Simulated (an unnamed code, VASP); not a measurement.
## CrO2 in VASP and in the unnamed code

```
Cr O
1.0
     3.58422    0.00000    0.00000
     0.00000    3.58422    0.00000
     0.00000    0.00000    4.84292
Cr O
1 2
Cartesian
  0.0000 0.0000 0.0000
  1.7921 0.0000 0.0000
  0.0000 1.7921 0.0000
```

Change from the starting cell: ordered vacancies on the anion sites of rhenium trioxide (P4/mmm, No. 123).

Alike in both runs: functional PBE; k mesh 14 × 14 × 10; occupations gaussian, width 0.1 eV; collinear spin.

The unnamed code relaxed the structure, and its values are those at the end. VASP's run is a single point on that final structure, the one shown.

|  | VASP | unnamed code |
| --- | --- | --- |
| version | VASP 6.6.1 | unnamed code |
| potentials or method | VASP PAW PBE potentials, release 64 (Cr_pv, O) | scalar-relativistic, plane waves, PAW |
| plane-wave cutoff (eV) | 600 | 420 |
| valence electrons in the cell | 24 | 26 |

|  | VASP | unnamed code | unnamed code less VASP |
| --- | --- | --- | --- |
| gap on the k mesh at the Fermi level (eV) | none | none | - |
| pressure (GPa) | 0.3 | 0.0 | -0.27 |
| net moment per atom (μB) | 0.67 | 0.67 | 0.000 |
| size of the moment on the site where the two differ most (μB) | 2.14 | 1.64 | -0.505 |

Site moments also hang on the region over which each program counts them. A gap of «none» marks a metal or a gap that the smearing closes. VASP's potentials hold 24 valence electrons a cell and the unnamed code's 26, so a difference there can come from the potentials and not from the codes.

Time and hardware:

- unnamed code: 55 s of wall time on 1 thread of an Arm Neoverse V2, started by `dft run input.yaml --threads 1 --pin off --max-ram 2048MiB --backend cpu --events-out ev --progress --plain --runs-dir out`.

Each time is that of a single run on a host shared with other jobs, which can slow it. The unnamed code's time covers its whole relaxation, of 2 steps. The unnamed code was a development build.
